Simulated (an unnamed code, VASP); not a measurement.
## Two plane-wave programs on Li3Se2

```
Li Se
1.0
     1.77542    1.02504    8.22998
    -1.77542    1.02504    8.22998
     0.00000   -2.05008    8.22998
Li Se
3 2
Direct
  0.00000 0.00000 0.00000
  0.20950 0.20950 0.20950
  0.79050 0.79050 0.79050
  0.40000 0.40000 0.40000
  0.60000 0.60000 0.60000
```

Alike in both runs: task relaxation of cell and atoms; functional PBE; k mesh 6 × 6 × 6; occupations gaussian, width 0.1 eV; no spin polarisation.

|  | VASP | unnamed code |
| --- | --- | --- |
| version | VASP 6.6.1 | unnamed code |
| potentials or method | VASP PAW PBE potentials, release 64 (Li_sv, Se) | scalar-relativistic, plane waves, PAW |
| plane-wave cutoff (eV) | 600 | 420 |
| valence electrons in the cell | 21 | 41 |

```csv
,VASP,unnamed code,unnamed code less VASP
"gap on the k mesh at the Fermi level, each at its own relaxed structure (eV)",none,none,-
relaxed volume (Å³/atom),19.92,20.56,+0.638
relaxed length of the cell vector where the two differ most in proportion (Å),8.103,8.291,+0.1879
```

A gap of «none» marks a metal or a gap that the smearing closes. VASP's potentials hold 21 valence electrons a cell and the unnamed code's 41, so a difference there can come from the potentials and not from the codes.

Noted on VASP's run: the cutoff is under 1.25 times that of the potentials, so the pressure is a little rough.

How long it took:

|  | VASP | unnamed code |
| --- | --- | --- |
| wall time | not given | 23 s |
| run on | 1 core | 1 thread |
| processor | Intel Xeon 8259CL | Intel Xeon Platinum 8488C (Sapphire Rapids) |
| launch command | `mpirun -np 1 vasp_std > vasp.out` | `dft run input.yaml --threads 1 --pin off --max-ram 2560MiB --backend cpu --events-out ev --progress --plain --runs-dir out` |

Each run was timed once on a host shared with other jobs, which can slow it. The unnamed code's time covers its whole relaxation, of 6 steps. The unnamed code was a development build.
